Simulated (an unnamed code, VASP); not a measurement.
**One calculation of SbAs4Au, two programs**

```
Sb As Au
1.0
     4.82733    0.00000    0.00000
    -2.41366    4.18059    0.00000
     0.00000    0.00000    8.88915
Sb As Au
1 4 1
Cartesian
  0.0000 0.0000 0.0000
  0.0000 2.7871 4.4446
  2.4137 1.3935 4.4446
  0.0000 0.0000 6.6503
  0.0000 0.0000 2.2389
  0.0000 0.0000 4.4446
```

Alike in both runs: task relaxation of cell and atoms; functional PBE; k mesh 6 × 6 × 2; occupations gaussian, width 0.1 eV; no spin polarisation.

```csv
,VASP,unnamed code
version,VASP 6.6.1,unnamed code
potentials or method,"VASP PAW PBE potentials, release 64 (Sb, As, Au), cutoff 600 eV","scalar-relativistic, plane waves, PAW"
valence electrons in the cell,36,94
```

The unnamed code gave:

```
gap on the k mesh at the Fermi level, each at its own relaxed structure (eV) : none
relaxed volume (Å³/atom)                                                     : 34.47
relaxed cell length with the largest relative difference (Å)                 : 10.318
```

Task: What did VASP give for the same quantities?

Result: gap on the k mesh at the Fermi level, each at its own relaxed structure (eV): none; relaxed volume (Å³/atom): 34.80; relaxed cell length with the largest relative difference (Å): 10.766.

A gap of «none» marks a metal or a gap that the smearing closes. VASP's potentials hold 36 valence electrons a cell and the unnamed code's 94, so a difference there can come from the potentials and not from the codes.

Spin-orbit coupling is off throughout. Noted on VASP's run: the volume moved by over 15 %.

Time and hardware:

|  | VASP | unnamed code |
| --- | --- | --- |
| wall time | not given | 64 s |
| run on | 1 core | 1 thread |
| processor | Intel Xeon 6975P-C (Granite Rapids) | Intel Xeon at 2.6 GHz (Ice Lake) |
| launch command | `mpirun -np 1 vasp_std > vasp.out` | `dft run input.yaml --threads 1 --pin off --max-ram 2560MiB --backend cpu --events-out ev --progress --plain --runs-dir out` |

Each run was timed once on a host shared with other jobs, which can slow it. The unnamed code's time covers its whole relaxation, of 7 steps. The unnamed code was a development build.
